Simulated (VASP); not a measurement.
# MnO2 (P-3m1) in VASP: further runs, part 2 of 2

VASP 6.6.1. The steps go on from the part before.

## (3) Single point, LDA (9.54 Å³/atom)

This run uses another cell than the first one, of 9.54 Å³/atom.

Input file INCAR:

```
PREC = Accurate
ENCUT = 520
EDIFF = 1E-6
ISMEAR = -1
SIGMA = 0.03
LREAL = F
LASPH = T
NELM = 80
ALGO = Normal
ISIF = 2
LWAVE = F
LCHARG = T
GGA = CA
LELF = T
LVHAR = T
NBANDS = 20
```

Input file KPOINTS:

```
regular mesh
0
Gamma
  11 11 6
```

Input file POSCAR:

```
MnO2
1.0
    2.7374130834      0.0000000000      0.0000000000
   -1.3687065417      2.3706692709      0.0000000000
    0.0000000000      0.0000000000      4.4094230071
Mn O
1 2
Direct
    0.0000000000      0.0000000000      0.5000000000
    0.6666666667      0.3333333333      0.2937074300
    0.3333333333      0.6666666667      0.7062925700
```

Potentials or basis: VASP PAW LDA potentials, release 64 (Mn_pv, O).

Launch:

```bash
> cat potpaw_LDA.64/Mn_pv/POTCAR potpaw_LDA.64/O/POTCAR > POTCAR
> mpirun -np 1 vasp_std > vasp.out
```

OUTCAR:

```text
PREC = Accurate
   ENCUT = 520
   EDIFF = 1E-6
   ISMEAR = -1
   LREAL = F
   LASPH = T
   NELM = 80
   ISIF = 2
   GGA = CA

 ion  position               nearest neighbor table
   1  0.000  0.000  0.500-   2 1.82   3 1.82   2 1.82   3 1.82   2 1.82   3 1.82
   2  0.667  0.333  0.294-   1 1.82   1 1.82   1 1.82
   3  0.333  0.667  0.706-   1 1.82   1 1.82   1 1.82

  LATTYP: Found a hexagonal cell.
 ALAT       =     2.7374130834
 C/A-ratio  =     1.6107992739

  Lattice vectors:

 A1 = (   2.7374130834,   0.0000000000,   0.0000000000)
 A2 = (  -1.3687065417,   2.3706692709,   0.0000000000)
 A3 = (   0.0000000000,   0.0000000000,   4.4094230071)

Analysis of symmetry for initial positions (statically):
=====================================================================
 Subroutine PRICEL returns:
 Original cell was already a primitive cell.

 Routine SETGRP: Setting up the symmetry group for a
 hexagonal supercell.

 Subroutine GETGRP returns: Found 12 space group operations
 (whereof 12 operations were pure point group operations)
 out of a pool of 24 trial point group operations.

The static configuration has the point symmetry D_3d.

Analysis of symmetry for dynamics (positions and initial velocities):
=====================================================================
 Subroutine PRICEL returns:
 Original cell was already a primitive cell.

 Routine SETGRP: Setting up the symmetry group for a
 hexagonal supercell.

 Subroutine GETGRP returns: Found 12 space group operations
 (whereof 12 operations were pure point group operations)
 out of a pool of 24 trial point group operations.

The dynamic configuration has the point symmetry D_3d.

 Subroutine INISYM returns: Found 12 space group operations
 (whereof 12 operations are pure point group operations),
 and found     1 'primitive' translations

[... 111 lines left out ...]
   ISMEAR =    -1;   SIGMA  =   0.03  broadening in eV -4-tet -1-fermi 0-gaus
   EFERMI_NEDOS =   21; number of points for ismear=-14 and -15
   IALGO  =     38    algorithm
   IMIX   =      4    mixing-type and parameters
     AMIX     =   0.40;   BMIX     =  1.00
     AMIX_MAG =   1.60;   BMIX_MAG =  1.00
  volume/ion in A,a.u.               =       9.54        64.37
  Fermi-wavevector in a.u.,A,eV,Ry     =   1.565034  2.957486 33.325182  2.449332
  Thomas-Fermi vector in A             =   2.667570
   LORBIT       =      0    0 simple, 1 ext, 2 COOP (PROOUT), +10 PAW based schemes
   GGA     = CA    functional components
   LHFCALC =     F    Hartree Fock is set to
   AEXX    =    0.0000 exact exchange contribution
   IVDW    =     0    specifies the selected vdW correction
   LEPSILON=     F    determine dielectric tensor
   LRPA    =     F    only Hartree local field effects (RPA)
 non-spin polarized calculation
  energy-cutoff  :      520.00
  volume of cell :       28.61
 maximum number of plane-waves:       784
   NGX = 11   NGY = 11   NGZ = 17

 number of electron      25.0000003 magnetization

 Free energy of the ion-electron system (eV)
  ---------------------------------------------------
  ext. energy  EPLUGINS =         0.00000000
  ---------------------------------------------------
  free energy    TOTEN  =       -25.43017726 eV

  energy without entropy =      -25.41715335  energy(sigma->0) =      -25.42366530

 E-fermi :   4.7340     XC(G=0): -12.1503

 val. band max:        4.7338243704   @ k =   0.3636   0.1818   0.0000
 cond. band min:       4.7377191738   @ k =  -0.1818  -0.4545   0.1667
 fundamental gap:      0.0038948034
 Fermi energy:         4.7339976980

 k-point     1 :       0.0000    0.0000    0.0000
  band No.  band energies     occupation
      1     -43.8247      2.00000
      2     -43.8247      2.00000
      3     -43.6416      2.00000
      4     -16.0539      2.00000
      5     -13.1110      2.00000
      6      -2.5341      2.00000
[... 541 lines left out ...]
     19      19.8925      0.00000
     20      21.5694      0.00000

 [... further k-points ...]

------------------------ aborting loop because EDIFF is reached ----------------------------------------

  FORCE on cell =-STRESS in cart. coord.  units (eV):
  Direction    XX          YY          ZZ          XY          YZ          ZX
  --------------------------------------------------------------------------------------
  -------------------------------------------------------------------------------------
  Total        2.3051114      2.3051114      2.1725190      0.0000000      0.0000000      0.0000000
  in kB      129.0652777    129.0652777    121.6413124      0.0000000      0.0000000      0.0000000
  external PRESSURE =     126.5906226 kB  Pullay stress =       0.0000000 kB

 VOLUME and BASIS-vectors are now :
 -----------------------------------------------------------------------------
  energy-cutoff  :      520.00
  volume of cell :       28.61
      direct lattice vectors                 reciprocal lattice vectors
     2.737413083  0.000000000  0.000000000     0.365308402  0.210910904  0.000000000
    -1.368706542  2.370669271  0.000000000     0.000000000  0.421821809  0.000000000
     0.000000000  0.000000000  4.409423007     0.000000000  0.000000000  0.226787042

 POSITION                                       TOTAL-FORCE (eV/Angst)
 -----------------------------------------------------------------------------------
      0.00000      0.00000      2.20471         0.000000      0.000000      0.000000
      1.36871      0.79022      1.29508        -0.000000     -0.000000     -1.320905
     -0.00000      1.58045      3.11434         0.000000      0.000000      1.320905
 -----------------------------------------------------------------------------------
    total drift:                                0.000000     -0.000000      0.000000

  FREE ENERGIE OF THE ION-ELECTRON SYSTEM (eV)
  ---------------------------------------------------
  free  energy   TOTEN  =       -25.4301772580 eV

  energy  without entropy=      -25.4171533520  energy(sigma->0) =      -25.42366530
```

OSZICAR:

```text
N       E                     dE             d eps       ncg     rms          rms(c)
DAV:   1     0.249676855641E+03    0.24968E+03   -0.14866E+04  3368   0.147E+03
DAV:   2    -0.168463830281E+02   -0.26652E+03   -0.25461E+03  3564   0.414E+02
DAV:   3    -0.327573991150E+02   -0.15911E+02   -0.15791E+02  3844   0.111E+02
DAV:   4    -0.329249035900E+02   -0.16750E+00   -0.16743E+00  3644   0.122E+01
DAV:   5    -0.329264954009E+02   -0.15918E-02   -0.15918E-02  3880   0.120E+00    0.358E+01
DAV:   6    -0.352554221040E+02   -0.23289E+01   -0.14252E+02  4076   0.102E+02    0.402E+01
DAV:   7    -0.265781114274E+02    0.86773E+01   -0.11927E+02  3800   0.104E+02    0.137E+01
DAV:   8    -0.254312483141E+02    0.11469E+01   -0.49324E+00  4020   0.231E+01    0.138E+00
DAV:   9    -0.254362572588E+02   -0.50089E-02   -0.22187E-01  3696   0.381E+00    0.980E-01
DAV:  10    -0.254338074731E+02    0.24498E-02   -0.53914E-02  3888   0.244E+00    0.815E-01
DAV:  11    -0.254302372577E+02    0.35702E-02   -0.16369E-02  3720   0.144E+00    0.695E-02
DAV:  12    -0.254302331319E+02    0.41258E-05   -0.37181E-04  3676   0.164E-01    0.110E-01
DAV:  13    -0.254301803909E+02    0.52741E-04   -0.47578E-04  3908   0.247E-01    0.266E-02
DAV:  14    -0.254301775491E+02    0.28418E-05   -0.32292E-05  3852   0.599E-02    0.594E-03
DAV:  15    -0.254301772580E+02    0.29115E-06   -0.19603E-06  1960   0.117E-02
   1 F= -.25430177E+02 E0= -.25423665E+02  d E =-.130239E-01
```

Wall time 34 s (1 thread of AMD EPYC 7R13 (Zen 3), shared host); peak memory 0.13 GiB.

What came out:

| Quantity | Value |
| --- | --- |
| Free energy | -25.4302 eV |
| Pressure | 12.7 GPa |
| Largest force | 1.321 eV/Å |
| Band gap on the k mesh | zero (an odd number of electrons rules out a gap without spin polarisation) |

Forces on the atoms (eV/Å):
```
Mn   0.000  0.000  0.000
O    0.000  0.000 -1.321
O    0.000  0.000  1.321
```

Levels at points of the mesh, in eV from the Fermi level:
```
           k point  band 10  band 11  band 12  band 13  band 14  band 15  band 16  band 17
(0.00, 0.00, 0.00)    -2.08    -1.95    -1.06    -1.06     1.01     3.84     3.84     7.64
(0.00, 0.00, 0.50)    -2.13    -2.13    -1.07    -1.07     1.31     3.91     3.91     9.48
```

Caveat: the cell stands under pressure; an odd number of electrons without spin polarisation forces a metal; a magnetic or distorted state may lie lower; the run has no spin polarisation; semilocal functionals often make such compounds metallic where correlation or magnetic order opens a gap, which also shifts bond lengths.
